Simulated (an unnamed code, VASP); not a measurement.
LuHg in VASP and in the unnamed code

```xyz
2
Lattice="3.7007 0.0000 0.0000 0.0000 3.7007 0.0000 0.0000 0.0000 3.7007" Properties=species:S:1:pos:R:3 pbc="T T T"
Lu    1.8504    1.8504    1.8504
Hg    0.0000    0.0000    0.0000
```

Alike in both runs: task relaxation of cell and atoms; functional LDA; k mesh 9 × 9 × 9; occupations fermi-dirac, width 0.05 eV; no spin polarisation.

|  | VASP | unnamed code |
| --- | --- | --- |
| version | VASP 6.6.1 | unnamed code |
| potentials or method | VASP PAW PBE potentials, release 64 (Lu, Hg), cutoff 600 eV | all-electron LAPW, scalar-relativistic |

The unnamed code gave:

| Quantity | Value |
| --- | --- |
| relaxed volume (Å³/atom) | 22.28 |
| relaxed length of the cell vector where the two differ most in proportion (Å) | 3.545 |

Question: What did VASP give for the same quantities?

Answer: Relaxed volume (Å³/atom): 22.48; relaxed length of the cell vector where the two differ most in proportion (Å): 3.556.

VASP's potentials were made for PBE, not for LDA. LDA's correlation is that of Perdew and Zunger in VASP and of Perdew and Wang (1992) in the unnamed code. The unnamed code ran all-electron here, and VASP with PAW potentials.

Neither program's run includes spin-orbit coupling.

Cost of the runs:

|  | VASP | unnamed code |
| --- | --- | --- |
| wall time | not given | 62 s |
| run on | 1 core | 1 thread |
| processor | Intel Xeon Platinum 8488C (Sapphire Rapids) | not recorded |
| launch command | `mpirun -np 1 vasp_std > vasp.out` | `dft run input.yaml --threads 1 --pin off --max-ram 2048MiB --backend cpu --events-out ev --progress --plain --runs-dir out` |

Each run was timed once on a host shared with other jobs, which can slow it. The unnamed code's time covers its whole relaxation, of 5 steps. The unnamed code was a development build.
